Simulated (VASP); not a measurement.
# Al5Ni3Pd2 (P4/mmm) in VASP: single point with PBE

Aim: the single point of Al5Ni3Pd2 with PBE.

All numbers are computed with VASP 6.6.1; they aren't measurements. Logs are shortened: lines on timing, memory, paths and dates and some standing lists are left out, and cuts for length are marked.

### Step 1. The cell of the first run

It takes space group P4/mmm (No. 123, tetragonal). The conventional cell has a = 2.944 Å, b = 2.944 Å, c = 15.111 Å, α = 90.00°, β = 90.00°, γ = 90.00°. Within 3.4 Å of Al (site symmetry 4mm) lie 4 Ni at 2.52 Å and 4 Pd at 2.66 Å and 6 Al at 2.83 to 3.31 Å. Al (site symmetry 4/mmm) has 8 Pd at 2.66 Å and 6 Al at 2.94 to 3.31 Å within 3.5 Å. Al (site symmetry 4mm) has 8 Ni at 2.52 Å and 6 Al at 2.83 to 2.94 Å within 3.3 Å. Ni (site symmetry 4mm) has 8 Al at 2.52 Å and 5 Ni at 2.83 to 2.94 Å and 1 Pd at 3.07 Å within 3.3 Å. Within 3.3 Å of Ni (site symmetry 4/mmm) lie 8 Al at 2.52 Å and 6 Ni at 2.83 to 2.94 Å. Within 3.5 Å of Pd (site symmetry 4mm) lie 8 Al at 2.66 Å and 5 Pd at 2.94 to 3.31 Å and 1 Ni at 3.07 Å.

### Step 2. Single point, PBE

INCAR

```
SYSTEM = Al5Ni3Pd2
ALGO = Fast
EDIFF = 1E-6
ENCUT = 520
GGA = PE
ISIF = 2
ISMEAR = 0
LASPH = .True.
LCHARG = .False.
LREAL = .False.
LWAVE = .False.
NBANDS = 44
NELM = 100
PREC = Accurate
SIGMA = 0.1
```

KPOINTS

```
k-points
0
Gamma
  14 14 4
  0 0 0
```

POSCAR

```
Al5Ni3Pd2
1.0
    2.9441981112      0.0000000000      0.0000000000
    0.0000000000      2.9441981112      0.0000000000
    0.0000000000      0.0000000000     15.1114322942
Al Ni Pd
5 3 2
Direct
    0.5000000000      0.5000000000      0.7809809358
    0.5000000000      0.5000000000      0.0000000000
    0.5000000000      0.5000000000      0.2190190642
    0.5000000000      0.5000000000      0.4061089004
    0.5000000000      0.5000000000      0.5938910996
    0.0000000000      0.0000000000      0.6874649966
    0.0000000000      0.0000000000      0.3125350034
    0.0000000000      0.0000000000      0.5000000000
    0.0000000000      0.0000000000      0.8906036068
    0.0000000000      0.0000000000      0.1093963932
```

Potentials or basis: VASP PAW PBE potentials, release 64 (Al, Ni, Pd).

The run is started by

```console
$ cat potpaw_PBE.64/Al/POTCAR potpaw_PBE.64/Ni/POTCAR potpaw_PBE.64/Pd/POTCAR > POTCAR
$ mpirun -np 1 vasp_std > vasp.out
```

OUTCAR:

```text
SYSTEM = Al5Ni3Pd2
   EDIFF = 1E-6
   ENCUT = 520
   GGA = PE
   ISIF = 2
   ISMEAR = 0
   LASPH = .True.
   LREAL = .False.
   NELM = 100
   PREC = Accurate

 ion  position               nearest neighbor table
   1  0.500  0.500  0.781-   6 2.52   6 2.52   6 2.52   6 2.52   9 2.66   9 2.66   9 2.66   9 2.66
                             5 2.83   2 3.31
   2  0.500  0.500  0.000-   9 2.66  10 2.66   9 2.66  10 2.66   9 2.66  10 2.66   9 2.66  10 2.66
                             1 3.31   3 3.31
   3  0.500  0.500  0.219-   7 2.52   7 2.52   7 2.52   7 2.52  10 2.66  10 2.66  10 2.66  10 2.66
                             4 2.83   2 3.31
   4  0.500  0.500  0.406-   7 2.52   7 2.52   7 2.52   7 2.52   8 2.52   8 2.52   8 2.52   8 2.52
                             3 2.83   5 2.84
   5  0.500  0.500  0.594-   6 2.52   6 2.52   6 2.52   6 2.52   8 2.52   8 2.52   8 2.52   8 2.52
                             1 2.83   4 2.84
   6  0.000  0.000  0.687-   1 2.52   1 2.52   1 2.52   1 2.52   5 2.52   5 2.52   5 2.52   5 2.52
                             8 2.83   9 3.07
   7  0.000  0.000  0.313-   3 2.52   3 2.52   3 2.52   3 2.52   4 2.52   4 2.52   4 2.52   4 2.52
                             8 2.83  10 3.07
   8  0.000  0.000  0.500-   4 2.52   5 2.52   4 2.52   5 2.52   4 2.52   5 2.52   4 2.52   5 2.52
                             6 2.83   7 2.83
   9  0.000  0.000  0.891-   2 2.66   2 2.66   2 2.66   2 2.66   1 2.66   1 2.66   1 2.66   1 2.66
                             6 3.07  10 3.31
  10  0.000  0.000  0.109-   2 2.66   2 2.66   2 2.66   2 2.66   3 2.66   3 2.66   3 2.66   3 2.66
                             7 3.07   9 3.31

  LATTYP: Found a simple tetragonal cell.
 ALAT       =     2.9441981112
 C/A-ratio  =     5.1326139490

  Lattice vectors:

 A1 = (   2.9441981112,   0.0000000000,   0.0000000000)
 A2 = (   0.0000000000,   2.9441981112,   0.0000000000)
 A3 = (   0.0000000000,   0.0000000000,  15.1114322942)

Analysis of symmetry for initial positions (statically):
=====================================================================
 Subroutine PRICEL returns:
 Original cell was already a primitive cell.

 Routine SETGRP: Setting up the symmetry group for a
 simple tetragonal supercell.

 Subroutine GETGRP returns: Found 16 space group operations
 (whereof 16 operations were pure point group operations)
 out of a pool of 16 trial point group operations.

The static configuration has the point symmetry D_4h.

Analysis of symmetry for dynamics (positions and initial velocities):
=====================================================================
 Subroutine PRICEL returns:
 Original cell was already a primitive cell.

 Routine SETGRP: Setting up the symmetry group for a
 simple tetragonal supercell.

 Subroutine GETGRP returns: Found 16 space group operations
 (whereof 16 operations were pure point group operations)
 out of a pool of 16 trial point group operations.

The dynamic configuration has the point symmetry D_4h.

 Subroutine INISYM returns: Found 16 space group operations
 (whereof 16 operations are pure point group operations),
 and found     1 'primitive' translations

----------------------------------------------------------------------------------------

                                     Primitive cell

  volume of cell :     130.9905

  direct lattice vectors                    reciprocal lattice vectors
     2.944198111  0.000000000  0.000000000     0.339651057  0.000000000  0.000000000
     0.000000000  2.944198111  0.000000000     0.000000000  0.339651057  0.000000000
     0.000000000  0.000000000 15.111432294     0.000000000  0.000000000  0.066175064

  length of vectors
     2.944198111  2.944198111 15.111432294     0.339651057  0.339651057  0.066175064

  position of ions in fractional coordinates (direct lattice)
     0.500000000  0.500000000  0.780980936
     0.500000000  0.500000000  0.000000000
     0.500000000  0.500000000  0.219019064
     0.500000000  0.500000000  0.406108900
     0.500000000  0.500000000  0.593891100
     0.000000000  0.000000000  0.687464997
     0.000000000  0.000000000  0.312535003
     0.000000000  0.000000000  0.500000000
     0.000000000  0.000000000  0.890603607
     0.000000000  0.000000000  0.109396393

  ion indices of the primitive-cell ions
   primitive index   ion index
                 1           1
                 2           2
                 3           3
                 4           4
                 5           5
                 6           6
                 7           7
                 8           8
                 9           9
                10          10

----------------------------------------------------------------------------------------

 KPOINTS: k-points

Automatic generation of k-mesh.
 Grid dimensions read from file:
 generate k-points for:   14   14    4

 Generating k-lattice:

  Cartesian coordinates                     Fractional coordinates (reciprocal lattice)
     0.024260790  0.000000000  0.000000000     0.071428571  0.000000000  0.000000000
     0.000000000  0.024260790  0.000000000     0.000000000  0.071428571  0.000000000
     0.000000000  0.000000000  0.016543766     0.000000000  0.000000000  0.250000000

  Length of vectors
     0.024260790  0.024260790  0.016543766

  Shift w.r.t. Gamma in fractional coordinates (k-lattice)
     0.000000000  0.000000000  0.000000000

 Subroutine IBZKPT returns following result:
 ===========================================

 Found    108 irreducible k-points:

 Following reciprocal coordinates:
            Coordinates               Weight
  0.000000  0.000000  0.000000      1.000000
  0.071429  0.000000  0.000000      4.000000
  0.142857  0.000000  0.000000      4.000000
  0.214286  0.000000  0.000000      4.000000
  0.285714  0.000000  0.000000      4.000000
  0.357143  0.000000  0.000000      4.000000
[... 16 lines left out ...]
  0.285714  0.214286  0.000000      8.000000
  0.357143  0.214286  0.000000      8.000000
 [... further k-points ...]
   k-points           NKPTS =    108   k-points in BZ     NKDIM =    108   number of bands    NBANDS=     44
   number of dos      NEDOS =    301   number of ions     NIONS =     10
   total plane-waves  NPLWV =  64512
   dimension x,y,z NGX =    24 NGY =   24 NGZ =  112
   dimension x,y,z NGXF=    48 NGYF=   48 NGZF=  224
   ions per type =               5   3   2
   NGX,Y,Z   is equivalent  to a cutoff of  13.55, 13.55, 12.32 a.u.
   NGXF,Y,Z  is equivalent  to a cutoff of  27.10, 27.10, 24.64 a.u.
 SYSTEM =  Al5Ni3Pd2
   PREC   = accura    normal or accurate (medium, high low for compatibility)
   ISTART =      0    job   : 0-new  1-cont  2-samecut
   ICHARG =      2    charge: 1-file 2-atom 10-const
   ISPIN  =      1    spin polarized calculation?
   LNONCOLLINEAR =      F non collinear calculations
   LSORBIT =      F    spin-orbit coupling
   LASPH  =      T    aspherical Exc in radial PAW
   ENCUT  =  520.0 eV  38.22 Ry    6.18 a.u.   5.47  5.47 28.10*2*pi/ulx,y,z
   NELM   =    100;   NELMIN=  2; NELMDL= -5     # of ELM steps
   EDIFF  = 0.1E-05   stopping-criterion for ELM
   LREAL  =      F    real-space projection
   EDIFFG = 0.1E-04   stopping-criterion for IOM
   NSW    =      0    number of steps for IOM
   IBRION =     -1    ionic relax: 0-MD 1-quasi-New 2-CG
   NFREE  =      0    steps in history (QN), initial steepest desc. (CG)
   ISIF   =      2    stress and relaxation
   ISYM   =      2    0-nonsym 1-usesym 2-fastsym
   POTIM  = 0.5000    time-step for ionic-motion
   TEBEG  =    0.0;   TEEND  =   0.0 temperature during run
   PSTRESS=    0.0 pullay stress
   NELECT =      65.0000    total number of electrons
   NUPDOWN=      -1.0000    fix difference up-down
   EMIN   =  10.00;   EMAX   =-10.00  energy-range for DOS
   EFERMI =   0.00;   METHOD = LEGACY
   ISMEAR =     0;   SIGMA  =   0.10  broadening in eV -4-tet -1-fermi 0-gaus
   EFERMI_NEDOS =   21; number of points for ismear=-14 and -15
   IALGO  =     68    algorithm
   IMIX   =      4    mixing-type and parameters
     AMIX     =   0.40;   BMIX     =  1.00
     AMIX_MAG =   1.60;   BMIX_MAG =  1.00
  volume/ion in A,a.u.               =      13.10        88.40
  Fermi-wavevector in a.u.,A,eV,Ry     =   1.296083  2.449241 22.855480  1.679830
  Thomas-Fermi vector in A             =   2.427562
   LORBIT       =      0    0 simple, 1 ext, 2 COOP (PROOUT), +10 PAW based schemes
   GGA     = PE    functional components
   LHFCALC =     F    Hartree Fock is set to
   AEXX    =    0.0000 exact exchange contribution
   IVDW    =     0    specifies the selected vdW correction
   LEPSILON=     F    determine dielectric tensor
   LRPA    =     F    only Hartree local field effects (RPA)
 non-spin polarized calculation
 RMM-DIIS sequential band-by-band and
 Gauss-broadening in eV      SIGMA  =   0.10
  energy-cutoff  :      520.00
  volume of cell :      130.99
 maximum number of plane-waves:      3593
 NGX is ok and might be reduce to    24
   NGX = 11   NGY = 11   NGZ = 57

 number of electron      64.9999993 magnetization

 Free energy of the ion-electron system (eV)
  ---------------------------------------------------
  ext. energy  EPLUGINS =         0.00000000
  ---------------------------------------------------
  free energy    TOTEN  =       -52.90458659 eV

  energy without entropy =      -52.88537272  energy(sigma->0) =      -52.89497966

 E-fermi :  10.0198     XC(G=0): -11.9695

 val. band max:       10.0034126409   @ k =   0.0714   0.0000   0.5000
 cond. band min:      10.0228419471   @ k =   0.5000   0.2857   0.2500
 fundamental gap:      0.0194293062
 Fermi energy:        10.0197655385

 k-point     1 :       0.0000    0.0000    0.0000
  band No.  band energies     occupation
      1      -0.7979      2.00000
      2      -0.1284      2.00000
      3       0.0360      2.00000
      4       1.7445      2.00000
      5       2.0172      2.00000
      6       4.2680      2.00000
[... 36 lines left out ...]
     43      17.9090      0.00000
     44      17.9835      0.00000
[... 1040 lines left out ...]
      4       3.4565      2.00000
      5       4.2054      2.00000
      6       5.1010      2.00000
[... 36 lines left out ...]
     43      15.0087      0.00000
     44      15.1929      0.00000

 [... further k-points ...]
[... 5 lines left out ...]
  --------------------------------------------------------------------------------------
  -------------------------------------------------------------------------------------
  Total        0.0757844      0.0757844      0.0609695      0.0000000      0.0000000     -0.0000000
  in kB        0.9269380      0.9269380      0.7457334      0.0000000      0.0000000     -0.0000000
  external PRESSURE =       0.8665365 kB  Pullay stress =       0.0000000 kB

 VOLUME and BASIS-vectors are now :
 -----------------------------------------------------------------------------
  energy-cutoff  :      520.00
  volume of cell :      130.99
      direct lattice vectors                 reciprocal lattice vectors
     2.944198111  0.000000000  0.000000000     0.339651057  0.000000000  0.000000000
     0.000000000  2.944198111  0.000000000     0.000000000  0.339651057  0.000000000
     0.000000000  0.000000000 15.111432294     0.000000000  0.000000000  0.066175064

 POSITION                                       TOTAL-FORCE (eV/Angst)
 -----------------------------------------------------------------------------------
      1.47210      1.47210     11.80174         0.000000      0.000000     -0.003229
      1.47210      1.47210      0.00000         0.000000     -0.000000     -0.000000
      1.47210      1.47210      3.30969         0.000000      0.000000      0.003229
      1.47210      1.47210      6.13689         0.000000     -0.000000     -0.001571
      1.47210      1.47210      8.97455        -0.000000      0.000000      0.001571
      0.00000      0.00000     10.38858         0.000000     -0.000000      0.001186
      0.00000      0.00000      4.72285         0.000000     -0.000000     -0.001186
      0.00000      0.00000      7.55572         0.000000     -0.000000     -0.000000
      0.00000      0.00000     13.45830        -0.000000      0.000000     -0.000917
      0.00000      0.00000      1.65314         0.000000     -0.000000      0.000917
 -----------------------------------------------------------------------------------
    total drift:                                0.000000      0.000000      0.000000

  FREE ENERGIE OF THE ION-ELECTRON SYSTEM (eV)
  ---------------------------------------------------
  free  energy   TOTEN  =       -52.9045865937 eV

  energy  without entropy=      -52.8853727203  energy(sigma->0) =      -52.89497966
```

Wall time 12 min (1 thread of Intel Xeon Platinum 8259CL at 2.50GHz (Skylake/Cascade Lake), shared host); peak memory 0.62 GiB.

What came out:

| Quantity | Value |
| --- | --- |
| Free energy | -52.9046 eV |
| Pressure | 0.1 GPa |
| Largest force | 0.003 eV/Å |
| Band gap on the k mesh | zero (an odd number of electrons rules out a gap without spin polarisation) |

Forces in eV/Å, atoms in the order of the input:
```
Al   0.000  0.000 -0.003
Al   0.000  0.000  0.000
Al   0.000  0.000  0.003
Al   0.000  0.000 -0.002
Al   0.000  0.000  0.002
Ni   0.000  0.000  0.001
Ni   0.000  0.000 -0.001
Ni   0.000  0.000  0.000
Pd   0.000  0.000 -0.001
Pd   0.000  0.000  0.001
```

Levels at points of the mesh, in eV from the Fermi level:
```
           k point  band 30  band 31  band 32  band 33  band 34  band 35
(0.00, 0.00, 0.00)    -1.46    -1.21    -0.51     0.97     1.55     4.80
(0.50, 0.00, 0.00)    -1.47    -1.24    -0.92    -0.73    -0.72    -0.64
(0.50, 0.50, 0.00)    -0.62    -0.62     1.27     1.27     1.27     1.52
(0.00, 0.00, 0.50)    -1.46    -1.19    -0.13    -0.07     2.62     4.10
(0.50, 0.00, 0.50)    -1.47    -1.35    -0.80    -0.78    -0.71    -0.64
(0.50, 0.50, 0.50)     0.22     0.22     0.38     0.38     1.28     1.48
```

Spin polarisation is off, so any magnetic state and its effect on volume and gap are missing.
